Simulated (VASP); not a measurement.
Set up this calculation in VASP 6.6.1, as the native input.

```
Task                   : single point
Functional             : PBE
Potentials or basis    : VASP PAW PBE potentials, release 64 (Be, Re)
Cutoff                 : 520 eV
k mesh                 : 4 × 4 × 6
Occupations            : gaussian, width 0.1 eV
Spin                   : no spin polarisation
Dipole correction      : no
Further INCAR settings : ALGO = Normal; EDIFF = 1e-06; NBANDS = 25
```

The structure of BeRe2 lies in POSCAR:

```
BeRe2
1.0
    5.1776098113      0.0000000000      0.0000000000
    0.0000000000      5.1776098113      0.0000000000
    0.0000000000      0.0000000000      2.9843068718
Be Re
2 4
Direct
    0.0000000000      0.0000000000      0.0000000000
    0.5000000000      0.5000000000      0.5000000000
    0.2908433378      0.2908433378      0.0000000000
    0.2091566622      0.7908433378      0.5000000000
    0.7091566622      0.7091566622      0.0000000000
    0.7908433378      0.2091566622      0.5000000000
```

These files were run (other wordings do the same):

INCAR

```
PREC = Accurate ; ENCUT = 520
EDIFF = 1E-6 ; ISMEAR = 0
SIGMA = 0.1 ; LREAL = False
LASPH = True ; NELM = 80
ALGO = Normal ; ISIF = 2
LWAVE = False ; LCHARG = False
GGA = PE ; NBANDS = 25
```

KPOINTS

```
regular mesh
0
Gamma
  4 4 6
```

Potentials or basis: VASP PAW PBE potentials, release 64 (Be, Re).

The run is started by

```bash
$ cat potpaw_PBE.64/Be/POTCAR potpaw_PBE.64/Re/POTCAR > POTCAR
$ mpirun -np 1 vasp_std > vasp.out
```

It gave:

```json
{
 "Pressure": "0.1 GPa",
 "Largest force": "0.006 eV/Å",
 "Band gap on the k mesh": "zero (bands 16 and 17 overlap by 1.15 eV)"
}
```

Caveat: spin-orbit coupling is left out, which moves the levels of the heavy elements.

Wall time 35 s on 1 thread of Intel(R) Xeon(R) Platinum 8488C (Sapphire Rapids) (shared host), peak memory 0.2 GiB.
